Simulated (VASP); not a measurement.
# BaZrO3 (Pm-3m) in VASP: notebook

The runs below take BaZrO3 through phonons, with r2SCAN.

Program: VASP 6.6.1. These are calculated values, not measurements. Logs are shortened: lines on timing, memory, paths and dates and some standing lists are left out, and cuts for length are marked.

## 1. The cell of the first run

Symmetry: Pm-3m, No. 221, cubic system. The conventional cell has a = 4.233 Å, b = 4.233 Å, c = 4.233 Å, α = 90.00°, β = 90.00°, γ = 90.00°. Within 3.9 Å of Ba (site symmetry m-3m) lie 12 O at 2.99 Å and 8 Zr at 3.67 Å. Within 2.8 Å of Zr (site symmetry m-3m) lie 6 O at 2.12 Å. O (site symmetry 4/mmm) has 2 Zr at 2.12 Å within 2.8 Å.

## 2. Phonons, r2SCAN (15.17 Å³/atom)

File INCAR:

```
PREC = Accurate
ENCUT = 520
EDIFF = 1E-8
ISMEAR = 0
SIGMA = 0.01
LREAL = False
LASPH = True
NELM = 60
ALGO = Normal
ISIF = 2
LWAVE = False
LCHARG = False
METAGGA = R2SCAN
LMIXTAU = True
NBANDS = 28
IBRION = 6
NFREE = 2
POTIM = 0.015
NSW = 1
```

File KPOINTS:

```
Automatic mesh
0
Gamma
  6 6 6
```

File POSCAR:

```
BaZrO3
1.0
    4.2330216291      0.0000000000      0.0000000000
    0.0000000000      4.2330216291      0.0000000000
    0.0000000000      0.0000000000      4.2330216291
Ba Zr O
1 1 3
Direct
    0.0000000000      0.0000000000      0.0000000000
    0.5000000000      0.5000000000      0.5000000000
    0.0000000000      0.5000000000      0.5000000000
    0.5000000000      0.0000000000      0.5000000000
    0.5000000000      0.5000000000      0.0000000000
```

Potentials or basis: VASP PAW PBE potentials, release 64 (Ba_sv, Zr_sv, O).

Launch:

```sh
$ cat potpaw_PBE.64/Ba_sv/POTCAR potpaw_PBE.64/Zr_sv/POTCAR potpaw_PBE.64/O/POTCAR > POTCAR
$ mpirun -np 1 vasp_std > vasp.out
```

OUTCAR:

```text
PREC = Accurate
   ENCUT = 520
   EDIFF = 1E-8
   ISMEAR = 0
   LREAL = False
   LASPH = True
   NELM = 60
   ISIF = 2
   METAGGA = R2SCAN
   IBRION = 6
   NFREE = 2
   POTIM = 0.015
   NSW = 1

 ion  position               nearest neighbor table
   1  0.000  0.000  0.000-   3 2.99   4 2.99   5 2.99   3 2.99   4 2.99   3 2.99   5 2.99   3 2.99
                             4 2.99   5 2.99   4 2.99   5 2.99   2 3.67   2 3.67   2 3.67   2 3.67
   2  0.500  0.500  0.500-   3 2.12   4 2.12   5 2.12   5 2.12   4 2.12   3 2.12   1 3.67   1 3.67
                             1 3.67   1 3.67   1 3.67   1 3.67   1 3.67   1 3.67
   3  0.000  0.500  0.500-   2 2.12   2 2.12   1 2.99   1 2.99   1 2.99   1 2.99
   4  0.500  0.000  0.500-   2 2.12   2 2.12   1 2.99   1 2.99   1 2.99   1 2.99
   5  0.500  0.500  0.000-   2 2.12   2 2.12   1 2.99   1 2.99   1 2.99   1 2.99

  LATTYP: Found a simple cubic cell.
 ALAT       =     4.2330216291

  Lattice vectors:

 A1 = (   4.2330216291,   0.0000000000,   0.0000000000)
 A2 = (   0.0000000000,   4.2330216291,   0.0000000000)
 A3 = (   0.0000000000,   0.0000000000,   4.2330216291)

Analysis of symmetry for initial positions (statically):
=====================================================================
 Subroutine PRICEL returns:
 Original cell was already a primitive cell.

 Routine SETGRP: Setting up the symmetry group for a
 simple cubic supercell.

 Subroutine GETGRP returns: Found 48 space group operations
 (whereof 48 operations were pure point group operations)
 out of a pool of 48 trial point group operations.

The static configuration has the point symmetry O_h .

Analysis of symmetry for dynamics (positions and initial velocities):
=====================================================================
 Subroutine PRICEL returns:
 Original cell was already a primitive cell.

 Routine SETGRP: Setting up the symmetry group for a
 simple cubic supercell.

 Subroutine GETGRP returns: Found 48 space group operations
 (whereof 48 operations were pure point group operations)
 out of a pool of 48 trial point group operations.

The dynamic configuration has the point symmetry O_h .

 Subroutine INISYM returns: Found 48 space group operations
 (whereof 48 operations are pure point group operations),
 and found     1 'primitive' translations

----------------------------------------------------------------------------------------

                                     Primitive cell

  volume of cell :      75.8493

  direct lattice vectors                    reciprocal lattice vectors
     4.233021629  0.000000000  0.000000000     0.236237867  0.000000000  0.000000000
     0.000000000  4.233021629  0.000000000     0.000000000  0.236237867  0.000000000
     0.000000000  0.000000000  4.233021629     0.000000000  0.000000000  0.236237867

  length of vectors
     4.233021629  4.233021629  4.233021629     0.236237867  0.236237867  0.236237867

  position of ions in fractional coordinates (direct lattice)
     0.000000000  0.000000000  0.000000000
     0.500000000  0.500000000  0.500000000
     0.000000000  0.500000000  0.500000000
     0.500000000  0.000000000  0.500000000
     0.500000000  0.500000000  0.000000000

  ion indices of the primitive-cell ions
   primitive index   ion index
                 1           1
                 2           2
                 3           3
                 4           4
                 5           5

----------------------------------------------------------------------------------------

 KPOINTS: Automatic mesh

Automatic generation of k-mesh.
 Grid dimensions read from file:
 generate k-points for:    6    6    6

[... 66 lines left out ...]
   POTIM  = 0.0150    time-step for ionic-motion
   TEBEG  =    0.0;   TEEND  =   0.0 temperature during run
   PSTRESS=    0.0 pullay stress
   NELECT =      40.0000    total number of electrons
   NUPDOWN=      -1.0000    fix difference up-down
   EMIN   =  10.00;   EMAX   =-10.00  energy-range for DOS
   EFERMI =   0.00;   METHOD = LEGACY
   ISMEAR =     0;   SIGMA  =   0.01  broadening in eV -4-tet -1-fermi 0-gaus
   EFERMI_NEDOS =   21; number of points for ismear=-14 and -15
   IALGO  =     38    algorithm
   IMIX   =      4    mixing-type and parameters
     AMIX     =   0.40;   BMIX     =  1.00
     AMIX_MAG =   1.60;   BMIX_MAG =  1.00
  volume/ion in A,a.u.               =      15.17       102.37
  Fermi-wavevector in a.u.,A,eV,Ry     =   1.322648  2.499443 23.802008  1.749398
  Thomas-Fermi vector in A             =   2.452314
   LORBIT       =      0    0 simple, 1 ext, 2 COOP (PROOUT), +10 PAW based schemes
   METAGGA = R2SCAN    functional components
   LHFCALC =     F    Hartree Fock is set to
   AEXX    =    0.0000 exact exchange contribution
   IVDW    =     0    specifies the selected vdW correction
   LEPSILON=     F    determine dielectric tensor
   LRPA    =     F    only Hartree local field effects (RPA)
 finite differences with symmetry
 non-spin polarized calculation
 Gauss-broadening in eV      SIGMA  =   0.01
  energy-cutoff  :      520.00
  volume of cell :       75.85
 maximum number of plane-waves:      2054
 NGX is ok and might be reduce to    32
   NGX = 15   NGY = 15   NGZ = 15

--------------------------------------- Ionic step        1  -------------------------------------------

 number of electron      39.9999985 magnetization

 Free energy of the ion-electron system (eV)
  ---------------------------------------------------
  ext. energy  EPLUGINS =         0.00000000
  ---------------------------------------------------
  free energy    TOTEN  =       -85.10161958 eV

  energy without entropy =      -85.10161958  energy(sigma->0) =      -85.10161958

------------------------ aborting loop because EDIFF is reached ----------------------------------------

  FORCE on cell =-STRESS in cart. coord.  units (eV):
  Direction    XX          YY          ZZ          XY          YZ          ZX
  --------------------------------------------------------------------------------------
  -------------------------------------------------------------------------------------
  Total       -1.0207371     -1.0207371     -1.0207371     -0.0000000     -0.0000000     -0.0000000
  in kB      -21.5612056    -21.5612056    -21.5612056     -0.0000000     -0.0000000     -0.0000000
  external PRESSURE =     -21.5612056 kB  Pullay stress =       0.0000000 kB
[... 299 lines left out ...]
--------------------------------------- Ionic step        9  -------------------------------------------

 number of electron      39.9999986 magnetization

 Free energy of the ion-electron system (eV)
  ---------------------------------------------------
  ext. energy  EPLUGINS =         0.00000000
  ---------------------------------------------------
  free energy    TOTEN  =       -85.10127203 eV

  energy without entropy =      -85.10127203  energy(sigma->0) =      -85.10127203

 E-fermi :   3.4609     XC(G=0): -11.2298

 val. band max:        3.2769725417   @ k =   0.5000   0.5000   0.5000
 cond. band min:       6.9052582435   @ k =   0.0000   0.0000   0.0000
 fundamental gap:      3.6282857018
 Fermi energy:         3.4609494986

 k-point     1 :       0.0000    0.0000    0.0000
  band No.  band energies     occupation
      1     -45.4293      2.00000
      2     -22.8324      2.00000
      3     -22.8324      2.00000
      4     -22.8324      2.00000
      5     -22.8150      2.00000
      6     -14.0148      2.00000
[... 733 lines left out ...]
     27      11.3789      0.00000
     28      11.5925      0.00000

 [... further k-points ...]

------------------------ aborting loop because EDIFF is reached ----------------------------------------

  FORCE on cell =-STRESS in cart. coord.  units (eV):
  Direction    XX          YY          ZZ          XY          YZ          ZX
  --------------------------------------------------------------------------------------
  -------------------------------------------------------------------------------------
  Total       -1.0241447     -1.0210382     -1.0215054      0.0000000      0.0000000      0.0000000
  in kB      -21.6331838    -21.5675657    -21.5774332      0.0000000      0.0000000      0.0000000
  external PRESSURE =     -21.5927276 kB  Pullay stress =       0.0000000 kB
[... 20 lines left out ...]
  FREE ENERGIE OF THE ION-ELECTRON SYSTEM (eV)
  ---------------------------------------------------
  free  energy   TOTEN  =       -85.1012720278 eV

  energy  without entropy=      -85.1012720278  energy(sigma->0) =      -85.10127203

 INTERNAL STRAIN TENSORS FROM DISPLACED ATOMS
 ============================================

 INTERNAL STRAIN TENSOR FOR ION    1 for displacements in x,y,z  (eV/Angst):
          X           Y           Z          XY          YZ          ZX
  --------------------------------------------------------------------------------
  x     0.00000     0.00000     0.00000     0.00000     0.00000     0.00000
  y     0.00000     0.00000     0.00000     0.00000     0.00000     0.00000
  z     0.00000     0.00000     0.00000     0.00000     0.00000     0.00000

 INTERNAL STRAIN TENSOR FOR ION    5 for displacements in x,y,z  (eV/Angst):
          X           Y           Z          XY          YZ          ZX
  --------------------------------------------------------------------------------
  x     0.00000     0.00000     0.00000     0.00000     0.00000     0.00000
  y     0.00000     0.00000     0.00000     0.00000     0.00000     0.00000
  z     0.00000     0.00000     0.00000     0.00000     0.00000     0.00000

 Eigenvectors and eigenvalues of the dynamical matrix
 ----------------------------------------------------

   1 f  =   14.268709 THz    89.652944 2PiTHz  475.952907 cm-1    59.010613 meV
             X         Y         Z           dx          dy          dz
      0.000000  0.000000  0.000000    -0.001962   -0.034274    0.000000
      2.116511  2.116511  2.116511    -0.003899   -0.068094   -0.000000
      0.000000  2.116511  2.116511     0.050997   -0.314307    0.000000
      2.116511  0.000000  2.116511    -0.017996    0.890698   -0.000000
      2.116511  2.116511  0.000000    -0.017996   -0.314307    0.000000
[... 105 lines left out ...]
  15 f/i=    0.025805 THz     0.162135 2PiTHz    0.860748 cm-1     0.106719 meV
             X         Y         Z           dx          dy          dz
      0.000000  0.000000  0.000000     0.031073   -0.071744    0.695459
      2.116511  2.116511  2.116511     0.025578   -0.059058    0.572482
      0.000000  2.116511  2.116511     0.010800   -0.025024    0.242577
      2.116511  0.000000  2.116511     0.010838   -0.024937    0.242577
      2.116511  2.116511  0.000000     0.010838   -0.025024    0.241727

 ELASTIC MODULI CONTR FROM IONIC RELAXATION (kBar)
 Direction    XX          YY          ZZ          XY          YZ          ZX
 --------------------------------------------------------------------------------
 XX           0.0000      0.0000      0.0000      0.0000      0.0000      0.0000
 YY           0.0000      0.0000      0.0000      0.0000      0.0000      0.0000
 ZZ           0.0000      0.0000      0.0000      0.0000      0.0000      0.0000
 XY           0.0000      0.0000      0.0000      0.0000      0.0000      0.0000
 YZ           0.0000      0.0000      0.0000      0.0000      0.0000      0.0000
 ZX           0.0000      0.0000      0.0000      0.0000      0.0000      0.0000
 --------------------------------------------------------------------------------
```

Wall time 38 min (1 thread of Intel Xeon 8259CL, shared host); peak memory 0.37 GiB.

Results:

| Property | Result |
| --- | --- |
| Highest phonon frequency at Γ, LO-TO splitting left out | 476 cm⁻¹ |

Phonon frequencies in cm⁻¹ (negative: imaginary):
```
              q point                                               frequencies
(0.000, 0.000, 0.000)  -1 -1 -1 107 107 107 194 194 194 207 207 207 476 476 476
```

Caveat: the cell stands under pressure or tension, which shifts response properties; the PAW data sets were made with another functional, which shifts forces and pressure a little; spin-orbit coupling is left out, which moves the levels of the heavy elements.

## 3. Phonons, r2SCAN (14.57 Å³/atom)

This run uses another cell than the first one, of 14.57 Å³/atom.

File INCAR:

```
  ALGO = Normal
  EDIFF = 1E-8
  ENCUT = 520
  IBRION = 6
  ISIF = 2
  ISMEAR = 0
  LASPH = T
  LCHARG = F
  LMIXTAU = T
  LREAL = F
  LWAVE = F
  METAGGA = R2SCAN
  NELM = 100
  NFREE = 2
  NSW = 1
  POTIM = 0.015
  PREC = Accurate
  SIGMA = 0.01
```

File KPOINTS:

```
k-points
0
Gamma
  6 6 6
```

POSCAR, as its differences from that of step 2:

```diff
@@ -2,5 +2,5 @@
 1.0
-    4.2330216291      0.0000000000      0.0000000000
-    0.0000000000      4.2330216291      0.0000000000
-    0.0000000000      0.0000000000      4.2330216291
+    4.1769485151      0.0000000000      0.0000000000
+    0.0000000000      4.1769485151      0.0000000000
+    0.0000000000      0.0000000000      4.1769485151
 Ba Zr O
```

Potentials or basis: VASP PAW PBE potentials, release 64 (Ba_sv, Zr_sv, O).

Launch:

```sh
$ cat potpaw_PBE.64/Ba_sv/POTCAR potpaw_PBE.64/Zr_sv/POTCAR potpaw_PBE.64/O/POTCAR > POTCAR
$ mpirun -np 1 vasp_std > vasp.out
```

OUTCAR:

```text
EDIFF = 1E-8
   ENCUT = 520
   IBRION = 6
   ISIF = 2
   ISMEAR = 0
   LASPH = T
   LREAL = F
   METAGGA = R2SCAN
   NELM = 100
   NFREE = 2
   NSW = 1
   POTIM = 0.015
   PREC = Accurate

 ion  position               nearest neighbor table
   1  0.000  0.000  0.000-   3 2.95   4 2.95   5 2.95   3 2.95   4 2.95   3 2.95   5 2.95   3 2.95
                             4 2.95   5 2.95   4 2.95   5 2.95   2 3.62   2 3.62   2 3.62   2 3.62
   2  0.500  0.500  0.500-   3 2.09   4 2.09   5 2.09   5 2.09   4 2.09   3 2.09   1 3.62   1 3.62
                             1 3.62   1 3.62   1 3.62   1 3.62   1 3.62   1 3.62
   3  0.000  0.500  0.500-   2 2.09   2 2.09   1 2.95   1 2.95   1 2.95   1 2.95
[... 1217 lines left out ...]
  y     0.00000     0.00000     0.00000     0.00000     0.00000     0.00000
  z     0.00000     0.00000     0.00000     0.00000     0.00000     0.00000

 Eigenvectors and eigenvalues of the dynamical matrix
 ----------------------------------------------------

   1 f  =   15.792226 THz    99.225483 2PiTHz  526.771960 cm-1    65.311370 meV
             X         Y         Z           dx          dy          dz
      0.000000  0.000000  0.000000    -0.000937    0.022467   -0.000000
      2.088474  2.088474  2.088474    -0.005992    0.143687    0.000000
      0.000000  2.088474  2.088474     0.038357    0.255973    0.000000
      2.088474  0.000000  2.088474    -0.010674   -0.919820   -0.000000
      2.088474  2.088474  0.000000    -0.010674    0.255973    0.000000
[... 105 lines left out ...]
  15 f/i=    0.026267 THz     0.165038 2PiTHz    0.876158 cm-1     0.108630 meV
             X         Y         Z           dx          dy          dz
      0.000000  0.000000  0.000000     0.699615    0.011127    0.020452
      2.088474  2.088474  2.088474     0.576452    0.009168    0.016852
      0.000000  2.088474  2.088474     0.242512    0.003869    0.007111
      2.088474  0.000000  2.088474     0.243231    0.003857    0.007111
      2.088474  2.088474  0.000000     0.243231    0.003869    0.007090

 ELASTIC MODULI CONTR FROM IONIC RELAXATION (kBar)
 Direction    XX          YY          ZZ          XY          YZ          ZX
 --------------------------------------------------------------------------------
 XX           0.0000      0.0000      0.0000      0.0000      0.0000      0.0000
 YY           0.0000      0.0000      0.0000      0.0000      0.0000      0.0000
 ZZ           0.0000      0.0000      0.0000      0.0000      0.0000      0.0000
 XY           0.0000      0.0000      0.0000      0.0000      0.0000      0.0000
 YZ           0.0000      0.0000      0.0000      0.0000      0.0000      0.0000
 ZX           0.0000      0.0000      0.0000      0.0000      0.0000      0.0000
 --------------------------------------------------------------------------------
```

Wall time 41 min (1 thread of Intel Xeon 8259CL, shared host); peak memory 0.33 GiB.

Results:

| Quantity | Value |
| --- | --- |
| Highest phonon frequency at Γ, LO-TO splitting left out | 527 cm⁻¹ |

Phonon frequencies in cm⁻¹ (negative: imaginary):
| q point | frequencies |
| --- | --- |
| (0.000, 0.000, 0.000) | -1 -1 -1 124 124 124 203 203 203 207 207 207 527 527 527 |

Caveat: the cell stands under pressure or tension, which shifts response properties; the PAW data sets were made with another functional, which shifts forces and pressure a little; spin-orbit coupling is left out, which moves the levels of the heavy elements.
